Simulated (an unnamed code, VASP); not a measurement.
# Cu: VASP beside the unnamed code

The input INCAR:

```
ALGO     = Fast           # electronic algorithm
EDIFF    = 1E-6           # SCF threshold, eV
ENCUT    = 520            # plane-wave cutoff, eV
GGA      = PE             # functional
ISIF     = 2              # what is computed and relaxed
ISMEAR   = 0              # smearing method
LASPH    = True           # aspherical terms in the spheres
LCHARG   = False          # write CHGCAR
LREAL    = False          # projectors in reciprocal space
LWAVE    = False          # write WAVECAR
NBANDS   = 54             # bands
NELM     = 60             # most SCF steps
PREC     = Accurate       # precision mode
SIGMA    = 0.15           # smearing width, eV
```

File KPOINTS:

```
k-points
0
Gamma
  12 12 12
```

The input POSCAR:

```
Cu
1.0
   -3.6150000000      3.6150000000      0.0000000000
   -3.6150000000      0.0000000000      3.6150000000
    0.0000000000      3.6150000000      3.6150000000
Cu
8
Direct
   -0.0331950207     -0.0331950207      0.0331950207
    0.5000000000      0.0000000000      0.0000000000
    0.0000000000      0.5000000000      0.0000000000
    0.0000000000      0.0000000000      0.5000000000
    0.5000000000      0.5000000000      0.0000000000
    0.5000000000      0.0000000000      0.5000000000
    0.0000000000      0.5000000000      0.5000000000
    0.5000000000      0.5000000000      0.5000000000
```

Input for the unnamed code:

```yaml
crystal:
  lattice:
    - [-3.615, 3.615, 0.0]
    - [-3.615, 0.0, 3.615]
    - [0.0, 3.615, 3.615]
  atoms:
    - { symbol: Cu, position: [-0.0331950207, -0.0331950207, 0.0331950207] }
    - { symbol: Cu, position: [0.5, 0.0, 0.0] }
    - { symbol: Cu, position: [0.0, 0.5, 0.0] }
    - { symbol: Cu, position: [0.0, 0.0, 0.5] }
    - { symbol: Cu, position: [0.5, 0.5, 0.0] }
    - { symbol: Cu, position: [0.5, 0.0, 0.5] }
    - { symbol: Cu, position: [0.0, 0.5, 0.5] }
    - { symbol: Cu, position: [0.5, 0.5, 0.5] }
basis:
  ecutwfc: 420
kpoints:
  mp_grid: { grid: [12, 12, 12] }
hamiltonian:
  xc: pbe
scf:
  occupations: { method: gaussian, width: 0.15 }
output:
  forces: true
  stress: true
  eigenvalues: true
```

Alike in both runs: task single point; functional PBE; k mesh 12 × 12 × 12; occupations gaussian, width 0.15 eV; no spin polarisation.

|  | VASP | unnamed code |
| --- | --- | --- |
| version | VASP 6.6.1 | unnamed code |
| potentials or method | VASP PAW PBE potentials, release 64 (Cu) | scalar-relativistic, plane waves, PAW |
| plane-wave cutoff (eV) | 520 | 420 |
| valence electrons in the cell | 88 | 152 |

```csv
,VASP,unnamed code,unnamed code less VASP
gap on the k mesh at the Fermi level (eV),none,none,-
pressure (GPa),3.7,3.0,-0.65
"traceless stress, the component that is largest in VASP (GPa)",-0.07,-0.07,-0.003
rms of the force components (eV/Å),0.451,0.449,-0.0021
```

Atom by atom the forces differ by 0.002 eV/Å (rms over components). A gap of «none» marks a metal or a gap that the smearing closes. VASP's potentials hold 88 valence electrons a cell and the unnamed code's 152, so a difference there can come from the potentials and not from the codes.

Time and hardware:

|  | VASP | unnamed code |
| --- | --- | --- |
| wall time | not given | 44 s |
| run on | 1 core | 2 threads |
| processor | AMD EPYC 9R45 (Zen 5) | Intel Xeon Platinum 8375C (Ice Lake) |
| launch command | `mpirun -np 1 vasp_std > vasp.out` | `dft run input.yaml --threads 2 --pin off --max-ram 5120MiB --backend cpu --events-out ev --progress --plain --runs-dir out` |

Each time is that of a single run on a shared host, so it is rough. A time includes anything else that the run computed. The unnamed code was a development build. These times show the scale of the cost.
